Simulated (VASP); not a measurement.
Set up this calculation in VASP 6.6.1, as the native input.

```
Task                   : relaxation of cell and atoms
Functional             : PBE
Dispersion             : D3(BJ)
Potentials or basis    : VASP PAW PBE potentials, release 64 (C)
Cutoff                 : 600 eV
k mesh                 : 18 × 18 × 18
Occupations            : gaussian, width 0.01 eV
Spin                   : no spin polarisation
Target pressure        : 35 GPa
Dipole correction      : no
Further INCAR settings : ALGO = Normal; EDIFF = 1e-07; IBRION = 2; EDIFFG = -0.001; NSW = 80; ISIF = 3
```

The structure of C lies in POSCAR:

```
C
1.0
    2.1111326545     -1.2188826925     -0.0119987191
    2.1111326545      1.2188826925     -0.0119987191
   -1.3914343286      0.0000000000      2.8209334919
C
2
Direct
    0.8337901991      0.8337901991      0.0013705973
    0.1662098009      0.1662098009      0.9986294027
```

One way to write it, as run:

INCAR

```
ALGO = Normal
EDIFF = 1E-7
EDIFFG = -0.001
ENCUT = 600
GGA = PE
GGA_COMPAT = False
IBRION = 2
ISIF = 3
ISMEAR = 0
IVDW = 12
LASPH = True
LCHARG = False
LREAL = False
LWAVE = False
NELM = 120
NELMIN = 4
NSW = 80
PREC = Accurate
PSTRESS = 350.0
SIGMA = 0.01
```

KPOINTS

```
k-points
0
Gamma
  18 18 18
```

Potentials or basis: VASP PAW PBE potentials, release 64 (C).

Run with:

```console
$ cat potpaw_PBE.64/C/POTCAR > POTCAR
$ mpirun -np 1 vasp_std > vasp.out
```

Results of the run:

* Relaxed volume: 6.66 Å³/atom
* Relaxed cell: a = 2.418 Å, b = 2.418 Å, c = 2.976 Å, α = 113.97°, β = 113.97°, γ = 60.00°
* Space group after relaxing (to 0.1 Å): R-3m (No. 166)
* Energy change on relaxing (the run minimises the enthalpy): +92.8 meV/atom
* Ionic steps: 12
* Pressure after relaxing: 35.0 GPa
* Dispersion energy per atom: -0.196 eV

Caveat: the cell is relaxed towards a set pressure, so the run minimises the enthalpy, not the energy.

It took 6.1 min on 1 thread of Oxide Virtual Turin-like Processor (shared host), peak memory 0.16 GiB.
